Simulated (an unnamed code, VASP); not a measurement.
## One calculation of HfTi2Si2, two programs

```
CELL_PARAMETERS angstrom
3.72837 0.00000 0.00000
-1.86419 3.22887 0.00000
0.00000 0.00000 7.92745
ATOMIC_POSITIONS crystal
Hf 0.66667 0.33333 0.50000
Ti 0.33333 0.66667 0.50000
Ti 0.00000 0.00000 0.00000
Si 0.66667 0.33333 0.78927
Si 0.66667 0.33333 0.21073
```

Alike in both runs: task relaxation of cell and atoms; functional PBE; k mesh 6 × 6 × 2; occupations gaussian, width 0.1 eV; no spin polarisation.

|  | VASP | unnamed code |
| --- | --- | --- |
| version | VASP 6.6.1 | unnamed code |
| potentials or method | VASP PAW PBE potentials, release 64 (Hf_pv, Ti_sv, Si), cutoff 600 eV | scalar-relativistic, plane waves, PAW |
| valence electrons in the cell | 42 | 58 |

VASP gave:

```
gap on the k mesh at the Fermi level, each at its own relaxed structure (eV) : none
relaxed volume (Å³/atom)                                                     : 24.03
relaxed length of the cell vector where the two differ most in proportion (Å)              : 7.231
```

Problem. Which values does the unnamed code return?

Solution. gap on the k mesh at the Fermi level, each at its own relaxed structure (eV): none; relaxed volume (Å³/atom): 23.99; relaxed length of the cell vector where the two differ most in proportion (Å): 7.225.

A gap of «none» marks a metal or a gap that the smearing closes. VASP's potentials hold 42 valence electrons a cell and the unnamed code's 58, so a difference there can come from the potentials and not from the codes.

The k mesh is coarse, so the values compare programs but aren't converged. Spin-orbit coupling is off throughout. Noted on VASP's run: the volume moved by over 15 %.

Cost of the runs:

- unnamed code: 57 s of wall time on 1 thread of an Arm Neoverse V2, started by `dft run input.yaml --threads 1 --pin off --max-ram 2560MiB --backend cpu --events-out ev --progress --plain --runs-dir out`.

Each time is that of a single run on a shared host, so it is rough. The unnamed code's time covers its whole relaxation, of 10 steps. The unnamed code was a development build. These times show the scale of the cost.
